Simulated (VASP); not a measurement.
Set up this calculation in VASP 6.6.1, as the native input.

| Item | Value |
| --- | --- |
| Task | single point |
| Functional | PBE |
| Potentials or basis | VASP PAW PBE potentials, release 64 (O, S, Sr_sv) |
| Cutoff | 520 eV |
| k mesh | 6 × 6 × 6 |
| Occupations | gaussian, width 0.01 eV |
| Spin | no spin polarisation |
| Dipole correction | no |
| Further INCAR settings | ALGO = Normal; EDIFF = 1e-07; NBANDS = 24 |

The structure of Sr2SO lies in POSCAR:

```
Sr2SO
1.0
    1.9394061046      1.1197166366      6.4278980105
   -1.9394061046      1.1197166366      6.4278980105
    0.0000000000     -2.2394332731      6.4278980105
O S Sr
1 1 2
Direct
    1.0000000000      0.0000000000      0.0000000000
    0.5000000000      0.5000000000      0.5000000000
    0.2603397893      0.2603397893      0.2603397893
    0.7396602107      0.7396602107      0.7396602107
```

One way to write it, as run:

INCAR

```
  PREC = Accurate
  ENCUT = 520
  EDIFF = 1E-7
  ISMEAR = 0
  SIGMA = 0.01
  LREAL = False
  LASPH = True
  NELM = 100
  ALGO = Normal
  ISIF = 2
  LWAVE = False
  LCHARG = True
  GGA = PE
  LELF = True
  LVHAR = True
  NBANDS = 24
```

KPOINTS

```
regular mesh
0
Gamma
  6 6 6
```

Potentials or basis: VASP PAW PBE potentials, release 64 (O, S, Sr_sv).

Launch:

```bash
$ cat potpaw_PBE.64/O/POTCAR potpaw_PBE.64/S/POTCAR potpaw_PBE.64/Sr_sv/POTCAR > POTCAR
$ mpirun -np 1 vasp_std > vasp.out
```

Results of the run:

The pressure is 4.7 GPa. The largest force is 0.131 eV/Å and the band gap on the k mesh is 2.34 eV (least direct gap 2.78 eV).

Caveat: the cell stands under pressure.

Wall time 2.2 min on 1 thread of Intel(R) Xeon(R) 6975P-C (Granite Rapids), with other jobs on the host, peak memory 0.39 GiB.
